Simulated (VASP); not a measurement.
# ZrC (rocksalt type) (Fm-3m) in VASP: a series of runs

The runs below take ZrC (rocksalt type) through single point, with PBEsol.

All numbers are computed with VASP 6.6.1; they aren't measurements. Logs are shortened: lines on timing, memory, paths and dates and some standing lists are left out, and cuts for length are marked.

### Step 1. The cell of the first run

The structure is cubic, space group Fm-3m (No. 225). Conventional cell: a = 4.412 Å, b = 4.412 Å, c = 4.412 Å, α = 90.00°, β = 90.00°, γ = 90.00°. Zr (site symmetry m-3m) has 6 C at 2.21 Å within 2.9 Å. C (site symmetry m-3m) has 6 Zr at 2.21 Å within 2.9 Å.

### Step 2. Single point, PBEsol (10.74 Å³/atom)

File INCAR:

```
ALGO = Normal ; EDIFF = 1E-6
ENCUT = 600 ; GGA = PS
GGA_COMPAT = False ; ISIF = 2
ISMEAR = -1 ; LASPH = True
LCHARG = True ; LELF = True
LREAL = False ; LVHAR = True
LWAVE = False ; NBANDS = 15
NELM = 120 ; PREC = Accurate
SIGMA = 0.05
```

File KPOINTS:

```
k-points
0
Gamma
  16 16 16
```

File POSCAR:

```
ZrC
1.0
    0.0000000000      2.2060396123      2.2060396123
    2.2060396123      0.0000000000      2.2060396123
    2.2060396123      2.2060396123      0.0000000000
Zr C
1 1
Direct
    0.0000000000      0.0000000000      0.0000000000
    0.5000000000      0.5000000000      0.5000000000
```

Potentials or basis: VASP PAW PBE potentials, release 64 (Zr_sv, C).

Launch:

```sh
cat potpaw_PBE.64/Zr_sv/POTCAR potpaw_PBE.64/C/POTCAR > POTCAR
mpirun -np 1 vasp_std > vasp.out
```

OUTCAR:

```text
EDIFF = 1E-6
   ENCUT = 600
   GGA = PS
   ISIF = 2
   ISMEAR = -1
   LASPH = True
   LREAL = False
   NELM = 120
   PREC = Accurate

 ion  position               nearest neighbor table
   1  0.000  0.000  0.000-   2 2.21   2 2.21   2 2.21   2 2.21   2 2.21   2 2.21
   2  0.500  0.500  0.500-   1 2.21   1 2.21   1 2.21   1 2.21   1 2.21   1 2.21

  LATTYP: Found a face centered cubic cell.
 ALAT       =     4.4120792246

  Lattice vectors:

 A1 = (   0.0000000000,   2.2060396123,   2.2060396123)
 A2 = (   2.2060396123,   0.0000000000,   2.2060396123)
 A3 = (   2.2060396123,   2.2060396123,   0.0000000000)

Analysis of symmetry for initial positions (statically):
=====================================================================
 Subroutine PRICEL returns:
 Original cell was already a primitive cell.

 Routine SETGRP: Setting up the symmetry group for a
 face centered cubic supercell.

 Subroutine GETGRP returns: Found 48 space group operations
 (whereof 48 operations were pure point group operations)
 out of a pool of 48 trial point group operations.

The static configuration has the point symmetry O_h .

Analysis of symmetry for dynamics (positions and initial velocities):
=====================================================================
 Subroutine PRICEL returns:
 Original cell was already a primitive cell.

 Routine SETGRP: Setting up the symmetry group for a
 face centered cubic supercell.

 Subroutine GETGRP returns: Found 48 space group operations
 (whereof 48 operations were pure point group operations)
 out of a pool of 48 trial point group operations.

The dynamic configuration has the point symmetry O_h .

 Subroutine INISYM returns: Found 48 space group operations
 (whereof 48 operations are pure point group operations),
 and found     1 'primitive' translations

----------------------------------------------------------------------------------------

                                     Primitive cell

  volume of cell :      21.4719

  direct lattice vectors                    reciprocal lattice vectors
     0.000000000  2.206039612  2.206039612    -0.226650509  0.226650509  0.226650509
     2.206039612  0.000000000  2.206039612     0.226650509 -0.226650509  0.226650509
     2.206039612  2.206039612  0.000000000     0.226650509  0.226650509 -0.226650509

  length of vectors
     3.119811139  3.119811139  3.119811139     0.392570196  0.392570196  0.392570196

  position of ions in fractional coordinates (direct lattice)
     0.000000000  0.000000000  0.000000000
     0.500000000  0.500000000  0.500000000

  ion indices of the primitive-cell ions
   primitive index   ion index
                 1           1
                 2           2

----------------------------------------------------------------------------------------

 KPOINTS: k-points

Automatic generation of k-mesh.
 Grid dimensions read from file:
 generate k-points for:   16   16   16

 Generating k-lattice:

  Cartesian coordinates                     Fractional coordinates (reciprocal lattice)
    -0.014165657  0.014165657  0.014165657     0.062500000  0.000000000  0.000000000
     0.014165657 -0.014165657  0.014165657     0.000000000  0.062500000  0.000000000
     0.014165657  0.014165657 -0.014165657     0.000000000  0.000000000  0.062500000

  Length of vectors
     0.024535637  0.024535637  0.024535637

  Shift w.r.t. Gamma in fractional coordinates (k-lattice)
     0.000000000  0.000000000  0.000000000

 Subroutine IBZKPT returns following result:
 ===========================================

 Found    145 irreducible k-points:

 Following reciprocal coordinates:
            Coordinates               Weight
  0.000000  0.000000  0.000000      1.000000
  0.062500  0.000000  0.000000      8.000000
  0.125000  0.000000  0.000000      8.000000
  0.187500  0.000000  0.000000      8.000000
  0.250000  0.000000  0.000000      8.000000
  0.312500  0.000000  0.000000      8.000000
[... 16 lines left out ...]
 -0.125000  0.062500  0.000000     24.000000
 -0.062500  0.062500  0.000000     12.000000
 [... further k-points ...]
   k-points           NKPTS =    145   k-points in BZ     NKDIM =    145   number of bands    NBANDS=     15
   number of dos      NEDOS =    301   number of ions     NIONS =      2
   total plane-waves  NPLWV =  21952
   dimension x,y,z NGX =    28 NGY =   28 NGZ =   28
   dimension x,y,z NGXF=    56 NGYF=   56 NGZF=   56
   ions per type =               1   1
   NGX,Y,Z   is equivalent  to a cutoff of  14.92, 14.92, 14.92 a.u.
   NGXF,Y,Z  is equivalent  to a cutoff of  29.84, 29.84, 29.84 a.u.
 SYSTEM =  unknown system
   PREC   = accura    normal or accurate (medium, high low for compatibility)
   ISTART =      0    job   : 0-new  1-cont  2-samecut
   ICHARG =      2    charge: 1-file 2-atom 10-const
   ISPIN  =      1    spin polarized calculation?
   LNONCOLLINEAR =      F non collinear calculations
   LSORBIT =      F    spin-orbit coupling
   LASPH  =      T    aspherical Exc in radial PAW
   ENCUT  =  600.0 eV  44.10 Ry    6.64 a.u.   6.23  6.23  6.23*2*pi/ulx,y,z
   NELM   =    120;   NELMIN=  2; NELMDL= -5     # of ELM steps
   EDIFF  = 0.1E-05   stopping-criterion for ELM
   LREAL  =      F    real-space projection
   EDIFFG = 0.1E-04   stopping-criterion for IOM
   NSW    =      0    number of steps for IOM
   IBRION =     -1    ionic relax: 0-MD 1-quasi-New 2-CG
   NFREE  =      0    steps in history (QN), initial steepest desc. (CG)
   ISIF   =      2    stress and relaxation
   ISYM   =      2    0-nonsym 1-usesym 2-fastsym
   POTIM  = 0.5000    time-step for ionic-motion
   TEBEG  =    0.0;   TEEND  =   0.0 temperature during run
   PSTRESS=    0.0 pullay stress
   NELECT =      16.0000    total number of electrons
   NUPDOWN=      -1.0000    fix difference up-down
   EMIN   =  10.00;   EMAX   =-10.00  energy-range for DOS
   EFERMI =   0.00;   METHOD = LEGACY
   ISMEAR =    -1;   SIGMA  =   0.05  broadening in eV -4-tet -1-fermi 0-gaus
   EFERMI_NEDOS =   21; number of points for ismear=-14 and -15
   IALGO  =     38    algorithm
   IMIX   =      4    mixing-type and parameters
     AMIX     =   0.40;   BMIX     =  1.00
     AMIX_MAG =   1.60;   BMIX_MAG =  1.00
  volume/ion in A,a.u.               =      10.74        72.45
  Fermi-wavevector in a.u.,A,eV,Ry     =   1.484197  2.804725 29.971464  2.202840
  Thomas-Fermi vector in A             =   2.597764
   LORBIT       =      0    0 simple, 1 ext, 2 COOP (PROOUT), +10 PAW based schemes
   GGA     = PS    functional components
   LHFCALC =     F    Hartree Fock is set to
   AEXX    =    0.0000 exact exchange contribution
   IVDW    =     0    specifies the selected vdW correction
   LEPSILON=     F    determine dielectric tensor
   LRPA    =     F    only Hartree local field effects (RPA)
 non-spin polarized calculation
  energy-cutoff  :      600.00
  volume of cell :       21.47
 maximum number of plane-waves:       728
 NGX is ok and might be reduce to    28

 number of electron      16.0000000 magnetization

 Free energy of the ion-electron system (eV)
  ---------------------------------------------------
  ext. energy  EPLUGINS =         0.00000000
  ---------------------------------------------------
  free energy    TOTEN  =       -19.95568416 eV

  energy without entropy =      -19.95359200  energy(sigma->0) =      -19.95463808

 E-fermi :  11.8763     XC(G=0): -13.2435

 val. band max:       11.8666899783   @ k =   0.3750   0.3125   0.0000
 cond. band min:      11.8876643009   @ k =   0.2500   0.1875   0.0000
 fundamental gap:      0.0209743226
 Fermi energy:        11.8763137646

 k-point     1 :       0.0000    0.0000    0.0000
  band No.  band energies     occupation
      1     -35.4754      2.00000
      2     -13.0106      2.00000
      3     -13.0106      2.00000
      4     -13.0106      2.00000
      5      -0.0298      2.00000
      6      12.8304      0.00000
      7      12.8304      0.00000
      8      12.8304      0.00000
      9      12.9078      0.00000
     10      12.9078      0.00000
     11      12.9078      0.00000
     12      15.1916      0.00000
     13      15.1916      0.00000
     14      21.4645      0.00000
     15      22.5437      0.00000

 k-point     2 :       0.0625    0.0000    0.0000
  band No.  band energies     occupation
      1     -35.4665      2.00000
      2     -13.0838      2.00000
      3     -13.0160      2.00000
      4     -13.0160      2.00000
      5       0.0968      2.00000
      6      11.9396      0.44003
      7      12.1700      0.00561
      8      12.1700      0.00561
      9      13.1831      0.00000
     10      13.1831      0.00000
     11      13.5922      0.00000
     12      15.8119      0.00000
     13      15.8119      0.00000
     14      21.6455      0.00000
     15      22.8652      0.00000

 k-point     3 :       0.1250    0.0000    0.0000
  band No.  band energies     occupation
      1     -35.4410      2.00000
      2     -13.2870      2.00000
      3     -13.0314      2.00000
      4     -13.0314      2.00000
      5       0.4580      2.00000
      6      10.8858      2.00000
      7      11.2414      1.99999
      8      11.2414      1.99999
      9      13.5412      0.00000
     10      13.5412      0.00000
     11      14.1132      0.00000
     12      17.0773      0.00000
     13      17.0773      0.00000
     14      22.1175      0.00000
     15      23.7628      0.00000
[... 343 lines left out ...]
 k-point    23 :      -0.1250    0.0625    0.0000
  band No.  band energies     occupation
      1     -35.4223      2.00000
      2     -13.4026      2.00000
      3     -13.0951      2.00000
      4     -13.0193      2.00000
      5       0.7158      2.00000
      6      10.3008      2.00000
      7      10.6055      2.00000
      8      10.9930      2.00000
      9      13.4030      0.00000
     10      14.2097      0.00000
     11      14.5636      0.00000
     12      16.9180      0.00000
     13      18.4071      0.00000
     14      22.4652      0.00000
     15      24.3933      0.00000

 k-point    24 :      -0.0625    0.0625    0.0000
  band No.  band energies     occupation
      1     -35.4521      2.00000
      2     -13.1837      2.00000
      3     -13.0543      2.00000
      4     -13.0115      2.00000
      5       0.2995      2.00000
      6      11.3025      1.99998
      7      11.4866      1.99918
      8      11.6469      1.97986
      9      13.0851      0.00000
     10      13.8834      0.00000
     11      13.9416      0.00000
     12      15.9760      0.00000
     13      16.9937      0.00000
     14      21.9361      0.00000
     15      23.3748      0.00000

 [... further k-points ...]

------------------------ aborting loop because EDIFF is reached ----------------------------------------

  FORCE on cell =-STRESS in cart. coord.  units (eV):
  Direction    XX          YY          ZZ          XY          YZ          ZX
  --------------------------------------------------------------------------------------
  -------------------------------------------------------------------------------------
  Total        7.5983692      7.5983692      7.5983692     -0.0000000      0.0000000     -0.0000000
  in kB      566.9712762    566.9712762    566.9712762     -0.0000000      0.0000000     -0.0000000
  external PRESSURE =     566.9712762 kB  Pullay stress =       0.0000000 kB

 VOLUME and BASIS-vectors are now :
 -----------------------------------------------------------------------------
  energy-cutoff  :      600.00
  volume of cell :       21.47
      direct lattice vectors                 reciprocal lattice vectors
     0.000000000  2.206039612  2.206039612    -0.226650509  0.226650509  0.226650509
     2.206039612  0.000000000  2.206039612     0.226650509 -0.226650509  0.226650509
     2.206039612  2.206039612  0.000000000     0.226650509  0.226650509 -0.226650509

 POSITION                                       TOTAL-FORCE (eV/Angst)
 -----------------------------------------------------------------------------------
      0.00000      0.00000      0.00000         0.000000     -0.000000     -0.000000
      2.20604      2.20604      2.20604        -0.000000      0.000000      0.000000
 -----------------------------------------------------------------------------------
    total drift:                                0.000000      0.000000      0.000000

  FREE ENERGIE OF THE ION-ELECTRON SYSTEM (eV)
  ---------------------------------------------------
  free  energy   TOTEN  =       -19.9556841581 eV

  energy  without entropy=      -19.9535919987  energy(sigma->0) =      -19.95463808
```

Wall time 2.1 min (1 thread of Intel Xeon 8259CL, shared host); peak memory 0.2 GiB.

Results:

```
Free energy            : -19.9557 eV
Pressure               : 56.7 GPa
Band gap on the k mesh : zero (bands 8 and 9 overlap by 1.37 eV)
```

Levels at points of the mesh, in eV from the Fermi level:
```
           k point  band 6  band 7  band 8  band 9  band 10  band 11
(0.00, 0.00, 0.00)    0.95    0.95    0.95    1.03     1.03     1.03
(0.50, 0.00, 0.00)   -6.14   -3.69   -3.69    5.53     5.53     6.56
(0.50, 0.50, 0.00)   -2.56   -1.58    0.31    0.31     5.49     7.12
```

Caveat: the cell stands under pressure; the PAW data sets were made with another functional, which shifts forces and pressure a little.

### Step 3. Single point, PBEsol

File INCAR:

```
SYSTEM = ZrC
ALGO = Normal
EDIFF = 1E-6
ENCUT = 600
GGA = PS
GGA_COMPAT = .FALSE.
ISIF = 2
ISMEAR = -1
LASPH = .TRUE.
LCHARG = .FALSE.
LREAL = .FALSE.
LWAVE = .FALSE.
NBANDS = 15
NELM = 120
PREC = Accurate
SIGMA = 0.05
```

File KPOINTS:

```
k-points
0
G
  16 16 16
  0 0 0
```

File POSCAR:

```
ZrC
1.0
    0.0000000000      2.2064489144      2.2064489144
    2.2064489144      0.0000000000      2.2064489144
    2.2064489144      2.2064489144      0.0000000000
Zr C
1 1
Direct
    0.0000000000      0.0000000000      0.0000000000
    0.5000000000      0.5000000000      0.5000000000
```

Potentials or basis: VASP PAW PBE potentials, release 64 (Zr_sv, C).

Launch:

```sh
cat potpaw_PBE.64/Zr_sv/POTCAR potpaw_PBE.64/C/POTCAR > POTCAR
mpirun -np 1 vasp_std > vasp.out
```

Wall time 1.7 min (1 thread of Intel Xeon 8259CL, shared host); peak memory 0.2 GiB.

The run converged. Its results:

```yaml
Free_energy: -19.9599 eV
Pressure: 56.5 GPa
Band_gap_on_the_k_mesh: zero (bands 8 and 9 overlap by 1.37 eV)
```

Levels at points of the mesh, in eV from the Fermi level:
```
           k point  band 4  band 5  band 6  band 7  band 8  band 9  band 10  band 11  band 12  band 13
(0.00, 0.00, 0.00)  -24.89  -11.90    0.95    0.95    0.95    1.03     1.03     1.03     3.31     3.31
(0.50, 0.00, 0.00)  -25.03   -7.71   -6.14   -3.69   -3.69    5.53     5.53     6.56     7.30    12.58
(0.50, 0.50, 0.00)  -25.44  -11.01   -2.56   -1.58    0.31    0.31     5.49     7.11     7.11    10.63
```

Caveat: the cell stands under pressure; the PAW data sets were made with another functional, which shifts forces and pressure a little.

### Step 4. Single point, PBEsol

File INCAR:

```
  PREC = Accurate
  ENCUT = 600
  EDIFF = 1E-6
  ISMEAR = -1
  SIGMA = 0.05
  LREAL = F
  LASPH = T
  NELM = 120
  ALGO = Normal
  ISIF = 2
  LWAVE = F
  LCHARG = F
  GGA = PS
  NBANDS = 15
  GGA_COMPAT = F
```

File KPOINTS:

```
regular mesh
0
Gamma
  16 16 16
```

POSCAR is that of step 3.

Launch:

```sh
cat potpaw_PBE.64/Zr_sv/POTCAR potpaw_PBE.64/C/POTCAR > POTCAR
mpirun -np 1 vasp_std > vasp.out
```

It took 1.8 min on 1 thread of Intel Xeon 8259CL, shared host; peak memory 0.2 GiB.

The run converged. Its results:

```
Free energy            : -19.9599 eV
Pressure               : 56.5 GPa
Band gap on the k mesh : zero (bands 8 and 9 overlap by 1.37 eV)
```

Levels at points of the mesh, in eV from the Fermi level:
```csv
k point,band 6,band 7,band 8,band 9,band 10,band 11
"(0.00, 0.00, 0.00)",0.95,0.95,0.95,1.03,1.03,1.03
"(0.50, 0.00, 0.00)",-6.14,-3.69,-3.69,5.53,5.53,6.56
"(0.50, 0.50, 0.00)",-2.56,-1.58,0.31,0.31,5.49,7.11
```

Caveat: the cell stands under pressure; the PAW data sets were made with another functional, which shifts forces and pressure a little.

### Step 5. Single point, PBEsol

This run uses another cell than the first one, of 12.72 Å³/atom.

File INCAR:

```
SYSTEM = ZrC
PREC = Accurate
ENCUT = 600
EDIFF = 1E-6
ISMEAR = -1
SIGMA = 0.05
LREAL = .False.
LASPH = .True.
NELM = 120
ALGO = Normal
ISIF = 2
LWAVE = .False.
LCHARG = .True.
GGA = PS
LELF = .True.
LVHAR = .True.
NBANDS = 15
GGA_COMPAT = .False.
```

File KPOINTS:

```
regular mesh
0
Gamma
  16 16 16
  0 0 0
```

File POSCAR:

```
ZrC
1.0
    0.0000000000      2.3343492039      2.3343492039
    2.3343492039      0.0000000000      2.3343492039
    2.3343492039      2.3343492039      0.0000000000
Zr C
1 1
Direct
    0.0000000000      0.0000000000      0.0000000000
    0.5000000000      0.5000000000      0.5000000000
```

Launch:

```sh
cat potpaw_PBE.64/Zr_sv/POTCAR potpaw_PBE.64/C/POTCAR > POTCAR
mpirun -np 1 vasp_std > vasp.out
```

Run time: 2 min. Hardware: 1 thread of Intel Xeon 8259CL, shared host; peak memory 0.21 GiB.

The run converged. Its results:

| Quantity | Value |
| --- | --- |
| Free energy | -20.5749 eV |
| Pressure | 0.3 GPa |
| Band gap on the k mesh | zero (bands 8 and 9 overlap by 1.33 eV) |

Levels at points of the mesh, in eV from the Fermi level:
```csv
k point,band 4,band 5,band 6,band 7,band 8,band 9,band 10,band 11,band 12,band 13
"(0.00, 0.00, 0.00)",-25.61,-11.34,0.97,0.97,0.97,1.08,1.08,1.08,2.88,2.88
"(0.50, 0.00, 0.00)",-25.70,-8.11,-5.40,-3.00,-3.00,4.62,4.62,5.48,6.58,10.44
"(0.50, 0.50, 0.00)",-25.92,-10.17,-2.02,-1.87,0.10,0.10,4.59,5.84,5.84,8.32
```

Caveat: the PAW data sets were made with another functional, which shifts forces and pressure a little.

The gap in the log of VASP goes by the Fermi energy; the results here count the filled bands.